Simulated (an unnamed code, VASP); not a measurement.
## KF in VASP and in the unnamed code

The input POSCAR:

```
KF
1.0
    3.1788706815      0.0000000000      0.0000000000
    0.0000000000      3.1788706815      0.0000000000
    0.0000000000      0.0000000000      3.1788706815
K F
1 1
Direct
    0.0000000000      0.0000000000      0.0000000000
    0.5000000000      0.5000000000      0.5000000000
```

The input INCAR.step1:

```
PREC     = Accurate       # precision mode
ENCUT    = 520            # plane-wave cutoff, eV
EDIFF    = 1E-5           # SCF threshold, eV
ISMEAR   = 0              # smearing method
SIGMA    = 0.01           # smearing width, eV
LREAL    = False          # projectors in reciprocal space
LASPH    = True           # aspherical terms in the spheres
NELM     = 80             # most SCF steps
ALGO     = Normal         # electronic algorithm
ISIF     = 2              # what is computed and relaxed
LWAVE    = True           # write WAVECAR
LCHARG   = False          # write CHGCAR
GGA      = PE             # functional
NBANDS   = 15             # bands
```

File INCAR.step2:

```
PREC     = Accurate       # precision mode
ENCUT    = 520            # plane-wave cutoff, eV
EDIFF    = 1E-7           # SCF threshold, eV
ISMEAR   = 0              # smearing method
SIGMA    = 0.01           # smearing width, eV
LREAL    = False          # projectors in reciprocal space
LASPH    = True           # aspherical terms in the spheres
NELM     = 80             # most SCF steps
ALGO     = Normal         # electronic algorithm
ISIF     = 2              # what is computed and relaxed
LWAVE    = False          # write WAVECAR
LCHARG   = False          # write CHGCAR
GGA      = PE             # functional
LHFCALC  = True           # exact exchange
AEXX     = 0.2            # exact-exchange fraction
HFSCREEN = 0.5            # screening, 1/A
PRECFOCK = Normal       
ISTART   = 1            
NBANDS   = 15             # bands
```

The input KPOINTS:

```
regular mesh
0
Gamma
  4 4 4
```

Input for the unnamed code:

```yaml
crystal:
  lattice:
    - [3.1788706815, 0.0, 0.0]
    - [0.0, 3.1788706815, 0.0]
    - [0.0, 0.0, 3.1788706815]
  atoms:
    - { symbol: K, position: [0.0, 0.0, 0.0] }
    - { symbol: F, position: [0.5, 0.5, 0.5] }
kpoints:
  mp_grid: { grid: [4, 4, 4] }
hamiltonian:
  xc: { exchange: pbe, correlation: pbe, exx: { coeff: 0.2, omega: 0.5 } }
scf:
  occupations: { method: fixed }
  n_extra_bands: 4
output:
  forces: true
  stress: true
  eigenvalues: true
```

Alike in both runs: task single point; functional PBE-based screened hybrid with a share of 0.2 of exact exchange and HFSCREEN = 0.5; k mesh 4 × 4 × 4; no spin polarisation.

```csv
,VASP,unnamed code
version,VASP 6.6.1,unnamed code
potentials or method,"VASP PAW PBE potentials, release 64 (K_sv, F)",plane waves
plane-wave cutoff (eV),520,420
occupations,"gaussian, width 0.01 eV",fixed
valence electrons in the cell,16,16
```

The unnamed code gave:

| Item | Value |
| --- | --- |
| gap on the k mesh at the Fermi level (eV) | 7.88 |
| pressure (GPa) | 1.9 |

Question: Which values does VASP return?

Answer: gap on the k mesh at the Fermi level (eV): 7.86; pressure (GPa): 2.0.

VASP's potentials were made for PBE, not for PBE-based screened hybrid. The unnamed code's warnings: stress exchange threshold loose, stress scf threshold loose.

The k mesh is coarse, so the values compare programs but aren't converged.

How long it took:

|  | VASP | unnamed code |
| --- | --- | --- |
| wall time | not given | 2.4 s |
| run on | 1 core | 4 threads |
| processor | AMD EPYC 7R13 (Zen 3) | not recorded |
| launch command | `mpirun -np 1 vasp_std > vasp.out` | `dft run input.yaml --threads 4 --pin off --max-ram 3686MiB --backend cpu --events-out ev --progress --plain --runs-dir out` |

Each run was timed once on a shared host, so it is rough. A time includes anything else that the run computed. The unnamed code was a development build. These times show the scale of the cost.
